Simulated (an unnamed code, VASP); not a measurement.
**One calculation of NaHfO, two programs**

```
Na Hf O
1.0
     3.04256    0.00000    0.00000
     0.00000    3.04256    0.00000
     0.00000    0.00000    5.81434
Na Hf O
1 1 1
Direct
  0.50000 0.50000 0.50000
  0.50000 0.50000 0.00000
  0.00000 0.00000 0.50000
```

Alike in both runs: functional PBE; k mesh 16 × 16 × 8; occupations gaussian, width 0.1 eV; no spin polarisation.

The unnamed code relaxed the structure, and its values are those at the end. VASP's run is a single point on that final structure, the one shown.

|  | VASP | unnamed code |
| --- | --- | --- |
| version | VASP 6.6.1 | unnamed code |
| potentials or method | VASP PAW PBE potentials, release 64 (Na_pv, Hf_pv, O) | scalar-relativistic, plane waves, PAW |
| plane-wave cutoff (eV) | 520 | 420 |
| valence electrons in the cell | 23 | 41 |

|  | VASP | unnamed code | unnamed code less VASP |
| --- | --- | --- | --- |
| gap on the k mesh at the Fermi level (eV) | none | none | - |
| pressure (GPa) | 0.0 | 0.0 | -0.01 |

A gap of «none» marks a metal or a gap that the smearing closes. VASP's potentials hold 23 valence electrons a cell and the unnamed code's 41, so a difference there can come from the potentials and not from the codes.

Neither program's run includes spin-orbit coupling.

Cost of the runs:

- unnamed code: 32 s of wall time on 1 thread of an Intel Xeon Gold 6455B (Sapphire Rapids), started by `dft run input.yaml --threads 1 --pin off --max-ram 2560MiB --backend cpu --events-out ev --progress --plain --runs-dir out`.

Each time is that of a single run on a host shared with other jobs, which can slow it. The unnamed code's time covers its whole relaxation, of 4 steps. The unnamed code was a development build. These times show the scale of the cost.
